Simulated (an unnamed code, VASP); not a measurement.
# InP in VASP and in the unnamed code

```
In P
1.0
    -0.01457    2.90638    2.90638
     2.90638   -0.01457    2.90638
     2.90638    2.90638   -0.01457
In P
1 1
Direct
  0.00042 0.00042 0.00042
  0.74958 0.74958 0.74958
```

Change from the starting cell: equal xy, yz and zx engineering shears of -0.5 %, PAW files.

Alike in both runs: functional LDA; k mesh 8 × 8 × 8; no spin polarisation.

The unnamed code relaxed the structure, and its values are those at the end. VASP's run is a single point on that final structure, the one shown.

|  | VASP | unnamed code |
| --- | --- | --- |
| version | VASP 6.6.1 | unnamed code |
| potentials or method | VASP PAW LDA potentials, release 64 (In_d, P) | PAW with the unnamed code's default frozen-core files, scalar-relativistic |
| plane-wave cutoff (eV) | 500 | 420 |
| occupations | gaussian, width 0.01 eV | fixed |
| valence electrons in the cell | 18 | 18 |

VASP gave:

| Quantity | Value |
| --- | --- |
| gap on the k mesh at the Fermi level (eV) | 0.57 |
| pressure (GPa) | 0.0 |

Problem. Which values does the unnamed code return?

Solution. gap on the k mesh at the Fermi level (eV): 0.54; pressure (GPa): 0.0.

LDA's correlation is that of Perdew and Zunger in VASP and of Perdew and Wang (1992) in the unnamed code.

How long it took:

- unnamed code: 10 s of wall time on 1 thread of an Arm Neoverse V2, started by `dft run input.yaml --threads 1 --pin off --max-ram 3072MiB --backend cpu --events-out ev --progress --plain --runs-dir out`.

Each time is that of a single run on a host shared with other jobs, which can slow it. The unnamed code's time covers its whole relaxation, of 2 steps. The unnamed code was a development build.
